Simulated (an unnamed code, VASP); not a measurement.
## Two plane-wave programs on ScB23N24

```
Sc B N
1.0
     0.00000    6.99063    4.33218
     3.75490    0.00000    6.49827
     5.00653   13.98126    0.00000
Sc B N
1 23 24
Direct
  0.00002 0.00002 0.24999
  0.00002 0.00002 0.49999
  0.00002 0.00002 0.74999
  0.00002 0.00002 0.99999
  0.00002 0.33335 0.24999
  0.00002 0.33335 0.49999
  0.00002 0.33335 0.74999
  0.00002 0.33335 0.99999
  0.00002 0.66668 0.24999
  0.00002 0.66668 0.49999
  0.00002 0.66668 0.74999
  0.00002 0.66668 0.99999
  0.50002 0.00002 0.24999
  0.50002 0.00002 0.49999
  0.50002 0.00002 0.74999
  0.50002 0.00002 0.99999
  0.50002 0.33335 0.24999
  0.50002 0.33335 0.49999
  0.50002 0.33335 0.74999
  0.50002 0.33335 0.99999
  0.50002 0.66668 0.24999
  0.50002 0.66668 0.49999
  0.50002 0.66668 0.74999
  0.50002 0.66668 0.99999
  0.33333 0.22222 0.08334
  0.33333 0.22222 0.33334
  0.33333 0.22222 0.58334
  0.33333 0.22222 0.83334
  0.33333 0.55555 0.08334
  0.33333 0.55555 0.33334
  0.33333 0.55555 0.58334
  0.33333 0.55555 0.83334
  0.33333 0.88888 0.08334
  0.33333 0.88888 0.33334
  0.33333 0.88888 0.58334
  0.33333 0.88888 0.83334
  0.83333 0.22222 0.08334
  0.83333 0.22222 0.33334
  0.83333 0.22222 0.58334
  0.83333 0.22222 0.83334
  0.83333 0.55555 0.08334
  0.83333 0.55555 0.33334
  0.83333 0.55555 0.58334
  0.83333 0.55555 0.83334
  0.83333 0.88888 0.08334
  0.83333 0.88888 0.33334
  0.83333 0.88888 0.58334
  0.83333 0.88888 0.83334
```

Alike in both runs: task electric field gradients; functional PBE; k mesh 4 × 3 × 2; occupations fermi-dirac, width 0.01 eV; no spin polarisation.

|  | VASP | unnamed code |
| --- | --- | --- |
| version | VASP 6.6.1 | unnamed code |
| potentials or method | VASP PAW PBE potentials, release 64 (Sc_sv, B, N) | plane-wave PAW, scalar-relativistic |
| plane-wave cutoff (eV) | 520 | 420 |
| valence electrons in the cell | 200 | 200 |

VASP gave:

| Item | Value |
| --- | --- |
| gap on the k mesh at the Fermi level (eV) | 1.92 |
| pressure (GPa) | 21.8 |
| traceless stress, the component that is largest in VASP (GPa) | -20.34 |
| rms of the force components (eV/Å) | 4.584 |
| size of Vzz on the site where it differs most (V/Å²) | 186.7 |

Problem. Which values does the unnamed code return?

Solution. gap on the k mesh at the Fermi level (eV): 1.90; pressure (GPa): 21.2; traceless stress, the component that is largest in VASP (GPa): -19.55; rms of the force components (eV/Å): 4.428; size of Vzz on the site where it differs most (V/Å²): 153.4.

Atom by atom the forces differ by 0.156 eV/Å (rms over components). With one functional, cell and mesh, what is left measures potentials, basis and numerics.

Cost of the runs:

|  | VASP | unnamed code |
| --- | --- | --- |
| wall time | not given | 89 s |
| run on | 1 core | 1 thread |
| processor | Intel Xeon 6975P-C (Granite Rapids) | Intel Xeon 6975P-C (Granite Rapids) |
| launch command | `mpirun -np 1 vasp_std > vasp.out` | `dft run input.yaml --threads 1 --pin off --max-ram 3072MiB --backend cpu --events-out ev --progress --plain --runs-dir out` |

Each time is that of a single run on a host shared with other jobs, which can slow it. A run may also have computed things that aren't shown. The unnamed code was a development build. These times show the scale of the cost.
